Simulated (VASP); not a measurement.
# Al in VASP: single point with PBEsol+D4

Aim: the single point of Al with PBEsol+D4.

Program: VASP 6.6.1. These are calculated values, not measurements. Logs are shortened: lines on timing, memory, paths and dates and some standing lists are left out, and cuts for length are marked.

**1. The cell of the first run**

The cell holds a slab with vacuum, 12 atoms: a = 5.413 Å, b = 5.413 Å, c = 24.620 Å, α = 90.00°, β = 90.00°, γ = 120.00°.

**2. Single point, PBEsol+D4**

File INCAR:

```
  PREC = Accurate
  ENCUT = 400
  EDIFF = 1E-6
  ISMEAR = 1
  SIGMA = 0.1
  LREAL = False
  LASPH = True
  NELM = 120
  ALGO = Normal
  ISIF = 2
  LWAVE = False
  LCHARG = False
  LDIPOL = True
  IDIPOL = 3
  DIPOL = 0.5 0.5 0.380
  GGA = PS
  IVDW = 13
  NBANDS = 30
  GGA_COMPAT = False
  NELMDL = -8
```

File KPOINTS:

```
Automatic mesh
0
Gamma
  9 9 1
```

File POSCAR:

```
Al
1.0
    0.0000000284      5.4129525108      0.0000000000
   -4.6877543980     -2.7064762308      0.0000000000
    0.0000000000      0.0000000000     24.6196809388
Al
12
Direct
    0.0000000000      0.0000000000      0.2843253744
    0.0000000000      0.5000000000      0.2843253744
    0.5000000000      1.0000000000      0.2843253744
    0.5000000000      0.5000000000      0.2843253744
    0.3328506309      0.1648632230      0.3801222046
    0.3320125921      0.6671493691      0.3801222046
    0.8333333333      0.1666666667      0.3804911108
    0.8351367770      0.6679874079      0.3801222046
    0.6672438154      0.3340468874      0.4747735400
    0.6659531126      0.8331969279      0.4747735400
    0.1668030721      0.3327561846      0.4747735400
    0.1666666667      0.8333333333      0.4816644080
```

Potentials or basis: VASP PAW PBE potentials, release 64 (Al).

The run is started by

```console
cat potpaw_PBE.64/Al/POTCAR > POTCAR
mpirun -np 1 vasp_std > vasp.out
```

OUTCAR:

```text
PREC = Accurate
   ENCUT = 400
   EDIFF = 1E-6
   ISMEAR = 1
   LREAL = False
   LASPH = True
   NELM = 120
   ISIF = 2
   GGA = PS
   IVDW = 13
   NELMDL = -8

 ion  position               nearest neighbor table
   1  0.000  0.000  0.284-   2 2.71   2 2.71   4 2.71   4 2.71   3 2.71   3 2.71   8 2.83   5 2.83
                             7 2.84
   2  0.000  0.500  0.284-   1 2.71   1 2.71   3 2.71   3 2.71   4 2.71   4 2.71   6 2.83   8 2.83
                             7 2.84
   3  0.500  0.000  0.284-   4 2.71   4 2.71   2 2.71   2 2.71   1 2.71   1 2.71   5 2.83   6 2.83
                             7 2.84
   4  0.500  0.500  0.284-   3 2.71   3 2.71   1 2.71   1 2.71   2 2.71   2 2.71   5 2.83   6 2.83
                             8 2.83
   5  0.333  0.165  0.380-   6 2.69   8 2.69   7 2.70   7 2.71   6 2.72   8 2.72  11 2.81   9 2.81
                             3 2.83   1 2.83   4 2.83  12 2.94
   6  0.332  0.667  0.380-   5 2.69   8 2.69   7 2.70   7 2.71   5 2.72   8 2.72  10 2.81  11 2.81
                             2 2.83   3 2.83   4 2.83  12 2.94
   7  0.833  0.167  0.380-   5 2.70   6 2.70   8 2.70   8 2.71   6 2.71   5 2.71   9 2.80  10 2.80
                            11 2.80   2 2.84   3 2.84   1 2.84
   8  0.835  0.668  0.380-   5 2.69   6 2.69   7 2.70   7 2.71   5 2.72   6 2.72   9 2.81  10 2.81
                             1 2.83   2 2.83   4 2.83  12 2.94
   9  0.667  0.334  0.475-  10 2.71  11 2.71  10 2.71  11 2.71  12 2.71  12 2.72   7 2.80   8 2.81
                             5 2.81
  10  0.666  0.833  0.475-   9 2.71  11 2.71   9 2.71  11 2.71  12 2.71  12 2.72   7 2.80   6 2.81
                             8 2.81
  11  0.167  0.333  0.475-  10 2.71   9 2.71  10 2.71   9 2.71  12 2.71  12 2.72   7 2.80   5 2.81
                             6 2.81
  12  0.167  0.833  0.482-  11 2.71   9 2.71  10 2.71  11 2.72   9 2.72  10 2.72   6 2.94   5 2.94
                             8 2.94

  LATTYP: Found a hexagonal cell.
 ALAT       =     5.4129525108
 C/A-ratio  =     4.5482905844

  Lattice vectors:

 A1 = (   0.0000000284,   5.4129525108,   0.0000000000)
 A2 = (  -4.6877543980,  -2.7064762308,   0.0000000000)
 A3 = (   0.0000000000,   0.0000000000,  24.6196809388)

Analysis of symmetry for initial positions (statically):
=====================================================================
 Subroutine PRICEL returns:
 Original cell was already a primitive cell.

 Routine SETGRP: Setting up the symmetry group for a
 hexagonal supercell.

 Subroutine GETGRP returns: Found  3 space group operations
 (whereof  1 operations were pure point group operations)
 out of a pool of 24 trial point group operations.

The static configuration has the point symmetry C_1 .
 The point group associated with its full space group is C_3 .

Analysis of symmetry for dynamics (positions and initial velocities):
=====================================================================
 Subroutine PRICEL returns:
 Original cell was already a primitive cell.
[... 147 lines left out ...]
   IVDW    =    13    specifies the selected vdW correction
   LEPSILON=     F    determine dielectric tensor
   LRPA    =     F    only Hartree local field effects (RPA)
 non-spin polarized calculation
 Methfessel and Paxton  Order N= 1 SIGMA  =   0.10
  energy-cutoff  :      400.00
  volume of cell :      624.71
 maximum number of plane-waves:     11364
   NGX = 17   NGY = 17   NGZ = 81

 dipolmoment           0.000000      0.000000     -0.002442 electrons x Angstroem

 number of electron      36.0000000 magnetization

 dipolmoment           0.000000      0.000000      0.000388 electrons x Angstroem

 Free energy of the ion-electron system (eV)
  ---------------------------------------------------
  ext. energy  EPLUGINS =         0.00000000
  ---------------------------------------------------
  free energy    TOTEN  =       -45.65799150 eV

  energy without entropy =      -45.66003967  energy(sigma->0) =      -45.65867422

 E-fermi :  -0.1644     XC(G=0):  -3.8203

 val. band max:       -0.2033409222   @ k =   0.1111   0.1111   0.0000
 cond. band min:      -0.1594437589   @ k =   0.2222  -0.0000   0.0000
 fundamental gap:      0.0438971633
 Fermi energy:        -0.1644016909

 k-point     1 :       0.0000    0.0000    0.0000
  band No.  band energies     occupation
      1     -11.3778      2.00000
      2      -9.7344      2.00000
      3      -7.1837      2.00000
      4      -4.9869      2.00000
      5      -4.9869      2.00000
      6      -4.9378      2.00000
[... 484 lines left out ...]
     29       3.8916      0.00000
     30       3.9016      0.00000

------------------------ aborting loop because EDIFF is reached ----------------------------------------

 vacuum level on the upper side and lower side of the slab       (xc-potential included)        -0.090        -0.094

  DFT-D4 for vdW energy calculation

  Edisp (eV):   -1.71883

  FORCE on cell =-STRESS in cart. coord.  units (eV):
  Direction    XX          YY          ZZ          XY          YZ          ZX
  --------------------------------------------------------------------------------------
  -------------------------------------------------------------------------------------
  Total       6.61274     6.61274     0.65883    -0.00000    -0.00000    -0.00000
  in kB      16.95941    16.95941     1.68968    -0.00000    -0.00000    -0.00000
  external pressure =       11.87 kB  Pullay stress =        0.00 kB

 VOLUME and BASIS-vectors are now :
 -----------------------------------------------------------------------------
  energy-cutoff  :      400.00
  volume of cell :      624.71
      direct lattice vectors                 reciprocal lattice vectors
     0.000000028  5.412952511  0.000000000    -0.106660877  0.184742061  0.000000000
    -4.687754398 -2.706476231  0.000000000    -0.213321757  0.000000001  0.000000000
     0.000000000  0.000000000 24.619680939     0.000000000  0.000000000  0.040617911

 POSITION                                       TOTAL-FORCE (eV/Angst)
 -----------------------------------------------------------------------------------
      0.00000      0.00000      7.00000        -0.011362     -0.017318     -0.041404
     -2.34388     -1.35324      7.00000         0.020679     -0.001181     -0.041404
      0.00000      2.70648      7.00000        -0.009317      0.018499     -0.041404
     -2.34388      1.35324      7.00000         0.000000      0.000000     -0.048212
     -0.77284      1.35551      9.35849        -0.019333     -0.008713      0.050811
     -3.12743     -0.00846      9.35849         0.002121      0.021099      0.050811
     -0.78129      4.05971      9.36757         0.000000      0.000000     -0.123188
     -3.13136      2.71266      9.35849         0.017212     -0.012386      0.050811
     -1.56593      2.70767     11.68877         0.012496     -0.008593      0.124914
     -3.90582      1.34974     11.68877         0.001194      0.015118      0.124914
     -1.55988      0.00230     11.68877        -0.013690     -0.006526      0.124914
     -3.90646     -1.35324     11.85842         0.000000      0.000000     -0.231560
 -----------------------------------------------------------------------------------
    total drift:                                0.000000      0.000000      0.000002

  FREE ENERGIE OF THE ION-ELECTRON SYSTEM (eV)
  ---------------------------------------------------
  free  energy   TOTEN  =       -47.3768243054 eV

  energy  without entropy=      -47.3788724724  energy(sigma->0) =      -47.37750703

 vacuum level on the upper side and lower side of the slab         3.701         3.698
```

OSZICAR:

```text
N       E                     dE             d eps       ncg     rms          rms(c)
DAV:   1     0.116966318355E+03    0.11697E+03   -0.94544E+03   900   0.683E+02
DAV:   2    -0.406573200211E+02   -0.15762E+03   -0.15120E+03  1230   0.142E+02
DAV:   3    -0.481276722777E+02   -0.74704E+01   -0.72263E+01  1076   0.316E+01
[... 20 lines left out ...]
DAV:  24    -0.456579770877E+02   -0.78889E-05   -0.49127E-07   744   0.170E-03    0.378E-04
DAV:  25    -0.456579830768E+02   -0.59891E-05   -0.27111E-07   758   0.104E-03    0.709E-04
DAV:  26    -0.456579895567E+02   -0.64798E-05   -0.23023E-07   756   0.108E-03    0.608E-04
DAV:  27    -0.456579910069E+02   -0.14502E-05   -0.28351E-08   676   0.607E-04    0.315E-04
DAV:  28    -0.456579915026E+02   -0.49564E-06   -0.18012E-08   652   0.504E-04
   1 F= -.47376824E+02 E0= -.47377507E+02  d E =0.204817E-02
```

stdout:

```text
POSCAR found type information on POSCAR Al
 POSCAR found :  1 types and      12 ions
 scaLAPACK will be used
 -----------------------------------------------------------------------------
|                                                                             |
|                                                                             |
|     You enforced a specific xc type in the INCAR file but a different       |
|     I HOPE YOU KNOW WHAT YOU ARE DOING!                                     |
|                                                                             |
 -----------------------------------------------------------------------------

 LDA part: xc-table for (Slater+PW92), standard interpolation
 POSCAR, INCAR and KPOINTS ok, starting setup
 FFT: planning ... GRIDC
 FFT: planning ... GRID_SOFT
 FFT: planning ... GRID
 WAVECAR not read
 entering main loop
```

Wall time 6.4 min (1 thread of Intel Xeon (Emerald Rapids), shared host); peak memory 0.53 GiB.

Results:

```
Free energy                : -47.3768 eV
Largest force              : 0.232 eV/Å
Band gap on the k mesh     : zero (bands 18 and 19 overlap by 1.53 eV)
Dispersion energy per atom : -0.143 eV
```

Forces on the atoms (eV/Å):
```
Al  -0.011 -0.017 -0.041
Al   0.021 -0.001 -0.041
Al  -0.009  0.018 -0.041
Al   0.000  0.000 -0.048
Al  -0.019 -0.009  0.051
Al   0.002  0.021  0.051
Al   0.000  0.000 -0.123
Al   0.017 -0.012  0.051
Al   0.012 -0.009  0.125
Al   0.001  0.015  0.125
Al  -0.014 -0.007  0.125
Al   0.000  0.000 -0.232
```

Levels at points of the mesh, in eV from the Fermi level:
```
           k point  band 15  band 16  band 17  band 18  band 19  band 20  band 21  band 22
(0.00, 0.00, 0.00)    -2.76    -2.72    -0.54    -0.52    -0.52    -0.32    -0.32    -0.31
```

Caveat: the PAW data sets were made with another functional, which shifts forces and pressure a little.

The gap in the log of VASP goes by the Fermi energy; the results here count the filled bands.